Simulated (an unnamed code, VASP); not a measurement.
**Tl: VASP beside the unnamed code**

```
Tl
1.0
     3.40140    0.00000    0.00000
    -1.70070    2.94570    0.00000
     0.00000    0.00000    5.44300
Tl
2
Cartesian
  0.0000 1.9638 1.3608
  1.7007 0.9819 4.0823
```

Alike in both runs: task single point; functional LDA; k mesh 11 × 11 × 6; no spin polarisation.

|  | VASP | unnamed code |
| --- | --- | --- |
| version | VASP 6.6.1 | unnamed code |
| potentials or method | VASP PAW LDA potentials, release 64 (Tl_d), cutoff 520 eV | plane waves (420 eV) with PAW, scalar-relativistic |
| occupations | methfessel-paxton of order 1, width 0.03 eV | cold, width 0.03 eV |
| valence electrons in the cell | 26 | 26 |

```tsv
	VASP	unnamed code	unnamed code less VASP
pressure (GPa)	0.0	0.0	-0.09
traceless stress, the component that is largest in VASP (GPa)	0.73	0.67	-0.055
```

LDA's correlation is that of Perdew and Zunger in VASP and of Perdew and Wang (1992) in the unnamed code.

Neither program's run includes spin-orbit coupling.

Run times:

- unnamed code: 1.4 s of wall time on 2 threads of an Arm Neoverse V1, started by `dft run input.yaml --threads 2 --pin off --max-ram 5120MiB --backend cpu --events-out ev --progress --plain --runs-dir out`.

Each time is that of a single run on a shared host, so it is rough. A time includes anything else that the run computed. The unnamed code was a development build.
